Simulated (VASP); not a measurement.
# WSe2 in VASP: single point with r2SCAN

Aim: the single point of WSe2 with r2SCAN.

Program: VASP 6.6.1. These are calculated values, not measurements. Logs are shortened: lines on timing, memory, paths and dates and some standing lists are left out, and cuts for length are marked.

## Step 1: The cell of the first run

The cell holds a slab with vacuum, 3 atoms: a = 3.314 Å, b = 3.314 Å, c = 25.305 Å, α = 90.00°, β = 90.00°, γ = 120.00°.

## Step 2: Single point, r2SCAN

POSCAR reads:

```
WSe2
1.0
    3.3137810910      0.0000000000      0.0000000000
   -1.6568905455      2.8698186074      0.0000000000
    0.0000000000      0.0000000000     25.3047476117
Se W
2 1
Direct
    0.6666666667      0.3333333333      0.5764300746
    0.6666666667      0.3333333333      0.7088954732
    0.0000000000      1.0000000000      0.6434087653
```

INCAR.step1 reads:

```
ALGO = Normal ; DIPOL = 0.5 0.5 0.643
EDIFF = 1E-5 ; ENCUT = 440
GGA = PE ; GGA_COMPAT = F
IDIPOL = 3 ; ISMEAR = 0
LASPH = T ; LCHARG = F
LDIPOL = T ; LREAL = F
LWAVE = T ; NBANDS = 20
NELM = 120 ; NELMDL = -8
PREC = Accurate ; SIGMA = 0.04
```

INCAR.step2 reads:

```
ALGO = Normal ; DIPOL = 0.5 0.5 0.643
EDIFF = 1E-6 ; ENCUT = 440
GGA_COMPAT = F ; IDIPOL = 3
ISIF = 2 ; ISMEAR = 0
ISTART = 1 ; LASPH = T
LCHARG = F ; LDIPOL = T
LMIXTAU = T ; LREAL = F
LWAVE = F ; METAGGA = R2SCAN
NBANDS = 20 ; NELM = 120
PREC = Accurate ; SIGMA = 0.04
```

KPOINTS reads:

```
k-points
0
Gamma
  12 12 1
```

Potentials or basis: VASP PAW PBE potentials, release 64 (Se, W_sv).

The run is started by

```bash
$ cat potpaw_PBE.64/Se/POTCAR potpaw_PBE.64/W_sv/POTCAR > POTCAR
$ cp INCAR.step1 INCAR
$ mpirun -np 1 vasp_std > vasp.out
$ cp INCAR.step2 INCAR
$ mpirun -np 1 vasp_std > vasp.out
```

OUTCAR:

```text
EDIFF = 1E-6
   ENCUT = 440
   ISIF = 2
   ISMEAR = 0
   ISTART = 1
   LASPH = T
   LREAL = F
   METAGGA = R2SCAN
   NELM = 120
   PREC = Accurate

 ion  position               nearest neighbor table
   1  0.667  0.333  0.576-   3 2.56   3 2.56   3 2.56
   2  0.667  0.333  0.709-   3 2.53   3 2.53   3 2.53
   3  0.000  0.000  0.643-   2 2.53   2 2.53   2 2.53   1 2.56   1 2.56   1 2.56

  LATTYP: Found a hexagonal cell.
 ALAT       =     3.3137810910
 C/A-ratio  =     7.6362158262

  Lattice vectors:

 A1 = (   3.3137810910,   0.0000000000,   0.0000000000)
 A2 = (  -1.6568905455,   2.8698186074,   0.0000000000)
 A3 = (   0.0000000000,   0.0000000000,  25.3047476117)

Analysis of symmetry for initial positions (statically):
=====================================================================
 Subroutine PRICEL returns:
 Original cell was already a primitive cell.

 Routine SETGRP: Setting up the symmetry group for a
 hexagonal supercell.

 Subroutine GETGRP returns: Found  6 space group operations
 (whereof  6 operations were pure point group operations)
 out of a pool of 24 trial point group operations.

The static configuration has the point symmetry C_3v.

Analysis of symmetry for dynamics (positions and initial velocities):
=====================================================================
 Subroutine PRICEL returns:
 Original cell was already a primitive cell.

 Routine SETGRP: Setting up the symmetry group for a
 hexagonal supercell.

 Subroutine GETGRP returns: Found  6 space group operations
 (whereof  6 operations were pure point group operations)
 out of a pool of 24 trial point group operations.

The dynamic configuration has the point symmetry C_3v.

 Subroutine INISYM returns: Found  6 space group operations
 (whereof  6 operations are pure point group operations),
 and found     1 'primitive' translations

----------------------------------------------------------------------------------------

                                     Primitive cell

  volume of cell :     240.6469

  direct lattice vectors                    reciprocal lattice vectors
     3.313781091  0.000000000  0.000000000     0.301770085  0.174227040  0.000000000
    -1.656890546  2.869818607  0.000000000     0.000000000  0.348454079  0.000000000
     0.000000000  0.000000000 25.304747612     0.000000000  0.000000000  0.039518276

  length of vectors
     3.313781091  3.313781091 25.304747612     0.348454079  0.348454079  0.039518276

  position of ions in fractional coordinates (direct lattice)
     0.666666667  0.333333333  0.576430075
     0.666666667  0.333333333  0.708895473
     0.000000000  0.000000000  0.643408765

  ion indices of the primitive-cell ions
   primitive index   ion index
                 1           1
                 2           2
                 3           3

----------------------------------------------------------------------------------------

 KPOINTS: k-points

Automatic generation of k-mesh.
 Grid dimensions read from file:
 generate k-points for:   12   12    1

 Generating k-lattice:

  Cartesian coordinates                     Fractional coordinates (reciprocal lattice)
     0.025147507  0.014518920  0.000000000     0.083333333  0.000000000  0.000000000
     0.000000000  0.029037840  0.000000000     0.000000000  0.083333333  0.000000000
     0.000000000  0.000000000  0.039518276     0.000000000  0.000000000  1.000000000

  Length of vectors
     0.029037840  0.029037840  0.039518276

  Shift w.r.t. Gamma in fractional coordinates (k-lattice)
     0.000000000  0.000000000  0.000000000

 Subroutine IBZKPT returns following result:
 ===========================================

 Found     19 irreducible k-points:

 Following reciprocal coordinates:
            Coordinates               Weight
  0.000000  0.000000  0.000000      1.000000
  0.083333 -0.000000  0.000000      6.000000
  0.166667 -0.000000  0.000000      6.000000
  0.250000 -0.000000  0.000000      6.000000
  0.333333 -0.000000  0.000000      6.000000
  0.416667 -0.000000  0.000000      6.000000
[... 11 lines left out ...]
  0.333333  0.250000  0.000000     12.000000
  0.333333  0.333333  0.000000      2.000000
   k-points           NKPTS =     19   k-points in BZ     NKDIM =     19   number of bands    NBANDS=     20
   number of dos      NEDOS =    301   number of ions     NIONS =      3
   total plane-waves  NPLWV = 103680
   dimension x,y,z NGX =    24 NGY =   24 NGZ =  180
   dimension x,y,z NGXF=    48 NGYF=   48 NGZF=  360
   ions per type =               2   1
   NGX,Y,Z   is equivalent  to a cutoff of  12.04, 12.04, 11.83 a.u.
   NGXF,Y,Z  is equivalent  to a cutoff of  24.08, 24.08, 23.65 a.u.
 SYSTEM =  unknown system
   PREC   = accura    normal or accurate (medium, high low for compatibility)
   ISTART =      1    job   : 0-new  1-cont  2-samecut
   ICHARG =      0    charge: 1-file 2-atom 10-const
   ISPIN  =      1    spin polarized calculation?
   LNONCOLLINEAR =      F non collinear calculations
   LSORBIT =      F    spin-orbit coupling
   LASPH  =      T    aspherical Exc in radial PAW
   ENCUT  =  440.0 eV  32.34 Ry    5.69 a.u.   5.67  5.67 43.28*2*pi/ulx,y,z
   NELM   =    120;   NELMIN=  2; NELMDL=  0     # of ELM steps
   EDIFF  = 0.1E-05   stopping-criterion for ELM
   LREAL  =      F    real-space projection
[... 7 lines left out ...]
   TEBEG  =    0.0;   TEEND  =   0.0 temperature during run
   PSTRESS=    0.0 pullay stress
   NELECT =      26.0000    total number of electrons
   NUPDOWN=      -1.0000    fix difference up-down
   EMIN   =  10.00;   EMAX   =-10.00  energy-range for DOS
   EFERMI =   0.00;   METHOD = LEGACY
   ISMEAR =     0;   SIGMA  =   0.04  broadening in eV -4-tet -1-fermi 0-gaus
   EFERMI_NEDOS =   21; number of points for ismear=-14 and -15
   IALGO  =     38    algorithm
   IMIX   =      4    mixing-type and parameters
     AMIX     =   0.40;   BMIX     =  1.00
     AMIX_MAG =   1.60;   BMIX_MAG =  1.00
  volume/ion in A,a.u.               =      80.22       541.32
  Fermi-wavevector in a.u.,A,eV,Ry     =   0.779721  1.473459  8.271862  0.607965
  Thomas-Fermi vector in A             =   1.882884
   LORBIT       =      0    0 simple, 1 ext, 2 COOP (PROOUT), +10 PAW based schemes
   METAGGA = R2SCAN    functional components
   LHFCALC =     F    Hartree Fock is set to
   AEXX    =    0.0000 exact exchange contribution
   IVDW    =     0    specifies the selected vdW correction
   LEPSILON=     F    determine dielectric tensor
   LRPA    =     F    only Hartree local field effects (RPA)
 non-spin polarized calculation
 Gauss-broadening in eV      SIGMA  =   0.04
  energy-cutoff  :      440.00
  volume of cell :      240.65
 maximum number of plane-waves:      5079
 NGX is ok and might be reduce to    24
   NGX = 11   NGY = 11   NGZ = 87

 number of electron      25.9999997 magnetization

 dipolmoment           0.000000      0.000000      0.001344 electrons x Angstroem

 Free energy of the ion-electron system (eV)
  ---------------------------------------------------
  ext. energy  EPLUGINS =         0.00000000
  ---------------------------------------------------
  free energy    TOTEN  =       -81.74222382 eV

  energy without entropy =      -81.74222382  energy(sigma->0) =      -81.74222382

 E-fermi :  -2.3116     XC(G=0):  -3.1904

 val. band max:       -2.5059932886   @ k =   0.3333   0.3333   0.0000
 cond. band min:      -0.8307828849   @ k =   0.3333   0.3333   0.0000
 fundamental gap:      1.6752104037
 Fermi energy:        -2.3115883698

 k-point     1 :       0.0000    0.0000    0.0000
  band No.  band energies     occupation
      1     -78.5344      2.00000
      2     -42.1070      2.00000
      3     -41.9998      2.00000
      4     -41.9998      2.00000
      5     -17.8608      2.00000
      6     -16.5451      2.00000
[... 12 lines left out ...]
     19       2.8198      0.00000
     20       2.9264      0.00000

 k-point     2 :       0.0833   -0.0000    0.0000
  band No.  band energies     occupation
      1     -78.5337      2.00000
      2     -42.1040      2.00000
      3     -42.0154      2.00000
      4     -42.0034      2.00000
      5     -17.7546      2.00000
      6     -16.4922      2.00000
[... 12 lines left out ...]
     19       2.9533      0.00000
     20       3.1209      0.00000

 k-point     3 :       0.1667   -0.0000    0.0000
  band No.  band energies     occupation
      1     -78.5318      2.00000
      2     -42.0958      2.00000
      3     -42.0578      2.00000
      4     -42.0134      2.00000
      5     -17.4507      2.00000
      6     -16.3413      2.00000
[... 12 lines left out ...]
     19       3.3388      0.00000
     20       3.5602      0.00000

 k-point     4 :       0.2500   -0.0000    0.0000
  band No.  band energies     occupation
      1     -78.5291      2.00000
      2     -42.1152      2.00000
      3     -42.0845      2.00000
      4     -42.0270      2.00000
      5     -16.9945      2.00000
      6     -16.1171      2.00000
[... 12 lines left out ...]
     19       3.9521      0.00000
     20       4.1485      0.00000

 k-point     5 :       0.3333   -0.0000    0.0000
  band No.  band energies     occupation
      1     -78.5265      2.00000
      2     -42.1720      2.00000
      3     -42.0732      2.00000
      4     -42.0406      2.00000
      5     -16.4725      2.00000
      6     -15.8667      2.00000
[... 12 lines left out ...]
     19       4.5496      0.00000
     20       4.7055      0.00000
[... 238 lines left out ...]
      6     -15.4988      2.00000
[... 12 lines left out ...]
     19       5.8660      0.00000
     20       6.3780      0.00000

 k-point    17 :       0.2500    0.2500    0.0000
  band No.  band energies     occupation
      1     -78.5238      2.00000
      2     -42.1861      2.00000
      3     -42.0972      2.00000
      4     -42.0620      2.00000
      5     -15.8855      2.00000
      6     -15.5732      2.00000
[... 12 lines left out ...]
     19       5.3205      0.00000
     20       5.8872      0.00000

 k-point    18 :       0.3333    0.2500    0.0000
  band No.  band energies     occupation
      1     -78.5229      2.00000
      2     -42.1889      2.00000
      3     -42.1202      2.00000
      4     -42.0579      2.00000
      5     -15.6443      2.00000
      6     -15.4505      2.00000
[... 12 lines left out ...]
     19       4.9441      0.00000
     20       6.5200      0.00000

 k-point    19 :       0.3333    0.3333    0.0000
  band No.  band energies     occupation
      1     -78.5225      2.00000
      2     -42.1709      2.00000
      3     -42.1477      2.00000
      4     -42.0564      2.00000
      5     -15.5587      2.00000
      6     -15.4012      2.00000
[... 12 lines left out ...]
     19       4.2480      0.00000
     20       6.7976      0.00000

------------------------ aborting loop because EDIFF is reached ----------------------------------------

 vacuum level on the upper side and lower side of the slab       (xc-potential included)         0.043         0.018

  FORCE on cell =-STRESS in cart. coord.  units (eV):
  Direction    XX          YY          ZZ          XY          YZ          ZX
  --------------------------------------------------------------------------------------
  -------------------------------------------------------------------------------------
  Total       -0.1815010     -0.1815010     -0.7598659      0.0000000     -0.0000000      0.0000000
  in kB       -1.2083961     -1.2083961     -5.0590299      0.0000000     -0.0000000      0.0000000
  external PRESSURE =      -2.4919407 kB  Pullay stress =       0.0000000 kB

 VOLUME and BASIS-vectors are now :
 -----------------------------------------------------------------------------
  energy-cutoff  :      440.00
  volume of cell :      240.65
      direct lattice vectors                 reciprocal lattice vectors
     3.313781091  0.000000000  0.000000000     0.301770085  0.174227040  0.000000000
    -1.656890546  2.869818607  0.000000000     0.000000000  0.348454079  0.000000000
     0.000000000  0.000000000 25.304747612     0.000000000  0.000000000  0.039518276

 POSITION                                       TOTAL-FORCE (eV/Angst)
 -----------------------------------------------------------------------------------
      1.65689      0.95661     14.58642         0.000000     -0.000000      0.490039
      1.65689      0.95661     17.93842        -0.000000      0.000000      0.054342
      0.00000      0.00000     16.28130        -0.000000     -0.000000     -0.544381
 -----------------------------------------------------------------------------------
    total drift:                               -0.000000      0.000000     -0.000620

  FREE ENERGIE OF THE ION-ELECTRON SYSTEM (eV)
  ---------------------------------------------------
  free  energy   TOTEN  =       -81.7422238170 eV

  energy  without entropy=      -81.7422238170  energy(sigma->0) =      -81.74222382

 vacuum level on the upper side and lower side of the slab         2.827         2.801
```

Wall time 3.9 min (1 thread of Intel Xeon (Emerald Rapids), shared host); peak memory 0.38 GiB.

What came out:

* Free energy: -81.7422 eV
* Largest force: 0.544 eV/Å
* Band gap on the k mesh: 1.68 eV

Forces in eV/Å, atoms in the order of the input:
```
Se   0.000  0.000  0.490
Se   0.000  0.000  0.054
W    0.000  0.000 -0.544
```

Caveat: the PAW data sets were made with another functional, which shifts forces and pressure a little; spin-orbit coupling is left out, which moves the levels of the heavy elements.
